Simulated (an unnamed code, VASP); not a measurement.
Two plane-wave programs on HfO2

Contents of INCAR:

```
PREC     = Accurate       # precision mode
ENCUT    = 520            # plane-wave cutoff, eV
EDIFF    = 1E-7           # SCF threshold, eV
ISMEAR   = 0              # smearing method
SIGMA    = 0.02           # smearing width, eV
LREAL    = F              # projectors in reciprocal space
LASPH    = T              # aspherical terms in the spheres
NELM     = 120            # most SCF steps
ALGO     = Normal         # electronic algorithm
ISIF     = 2              # what is computed and relaxed
LWAVE    = F              # write WAVECAR
LCHARG   = F              # write CHGCAR
LDIPOL   = T            
IDIPOL   = 3            
DIPOL    = 0.5 0.5 0.500
GGA      = PE             # functional
IVDW     = 12             # dispersion correction
IBRION   = 2              # ionic algorithm
NSW      = 60             # ionic steps
EDIFFG   = -0.01          # ionic threshold
GGA_COMPAT= F            
NELMIN   = 4            
NELMDL   = -8
```

File KPOINTS:

```
Automatic mesh
0
Gamma
  12 12 1
```

Contents of POSCAR:

```
HfO2
1.0
    3.0466128851      0.0000000000      0.0000000000
   -1.5233064425      2.6384441540      0.0000000000
    0.0000000000      0.0000000000     32.0000000000
Hf O
1 2
Direct
    0.0000000000      0.0000000000      0.5000000000
    0.3333333333      0.6666666667      0.5364265741
    0.3333333333      0.6666666667      0.4635734259
```

Input for the unnamed code:

```yaml
crystal:
  lattice:
    - [3.0466128851, 0.0, 0.0]
    - [-1.5233064425, 2.638444154, 0.0]
    - [0.0, 0.0, 32.0]
  atoms:
    - { symbol: Hf, position: [0.0, 0.0, 0.5] }
    - { symbol: O, position: [0.3333333333, 0.6666666667, 0.5364265741] }
    - { symbol: O, position: [0.3333333333, 0.6666666667, 0.4635734259] }
  periodic: [true, true, false]
basis:
  ecutwfc: 420
kpoints:
  mp_grid: { grid: [12, 12, 1] }
  band_path:
    path:
      - [0, 0, 0]
      - [0.5, 0, 0]
      - [0.3333333333333, 0.3333333333333, 0]
      - [0, 0, 0]
    npoints: 8
hamiltonian:
  xc: pbe
  dispersion: d3bj
scf:
  occupations: { method: gaussian, width: 0.02 }
output:
  forces: true
  stress: true
  eigenvalues: true
  write_density: true
  write_potential: true
  elf: true
  volumetric_format: npy
relax:
  adjacent_minimum: "off"
  f_tol: 0.01
  max_steps: 40
```

Change from the starting cell: biaxial strain -0.020, atoms relaxed.

Alike in both runs: task relaxation of the atoms; functional PBE; dispersion D3(BJ); k mesh 12 × 12 × 1; occupations gaussian, width 0.02 eV; no spin polarisation.

|  | VASP | unnamed code |
| --- | --- | --- |
| version | VASP 6.6.1 | unnamed code |
| potentials or method | VASP PAW PBE potentials, release 64 (Hf_pv, O), cutoff 520 eV | scalar-relativistic, plane waves, PAW |
| valence electrons in the cell | 22 | 38 |

```tsv
	VASP	unnamed code	unnamed code less VASP
gap on the k mesh at the Fermi level, each at its own relaxed structure (eV)	2.14	2.18	+0.042
```

VASP's potentials hold 22 valence electrons a cell and the unnamed code's 38, so a difference there can come from the potentials and not from the codes. The unnamed code's warnings: stress scf threshold loose, xc potential rough in thin density.

Neither program's run includes spin-orbit coupling.

How long it took:

|  | unnamed code | VASP |
| --- | --- | --- |
| wall time | 47 s | not given |
| run on | 1 thread | 1 core |
| processor | Arm Neoverse V2 | Intel Xeon Platinum 8259CL (Skylake/Cascade Lake) |
| launch command | `dft run input.yaml --threads 1 --pin off --max-ram 2560MiB --backend cpu --events-out ev --progress --plain --runs-dir out` | `mpirun -np 1 vasp_std > vasp.out` |

Each run was timed once on a host shared with other jobs, which can slow it. The unnamed code's time covers its whole relaxation, of 4 steps. The unnamed code was a development build. These times show the scale of the cost.
